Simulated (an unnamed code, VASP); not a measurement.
One calculation of GaAs, two programs

```
CELL_PARAMETERS angstrom
0.00000 2.71778 2.92955
2.71778 0.00000 2.92955
2.71778 2.71778 0.00000
ATOMIC_POSITIONS crystal
Ga 0.00000 0.00000 0.00000
As 0.25000 0.25000 0.25000
```

Change from the starting cell: epitaxial_xy strain -4.1%.

Alike in both runs: task single point; functional HSE06; k mesh 6 × 6 × 6; no spin polarisation.

```csv
,VASP,unnamed code
version,VASP 6.6.1,unnamed code
potentials or method,"VASP PAW PBE potentials, release 64 (Ga_d, As)","plane waves, PAW"
plane-wave cutoff (eV),520,420
occupations,"gaussian, width 0.01 eV",fixed
valence electrons in the cell,18,28
```

The unnamed code gave:

* gap on the k mesh at the Fermi level (eV): 1.56
* pressure (GPa): 4.7
* traceless stress, the component that is largest in VASP (GPa): -3.93

Problem. Which values does VASP return?

Solution. gap on the k mesh at the Fermi level (eV): 1.56; pressure (GPa): 4.5; traceless stress, the component that is largest in VASP (GPa): -3.96.

VASP's potentials hold 18 valence electrons a cell and the unnamed code's 28, so a difference there can come from the potentials and not from the codes. The unnamed code's warnings: stress exchange threshold loose, stress scf threshold loose.
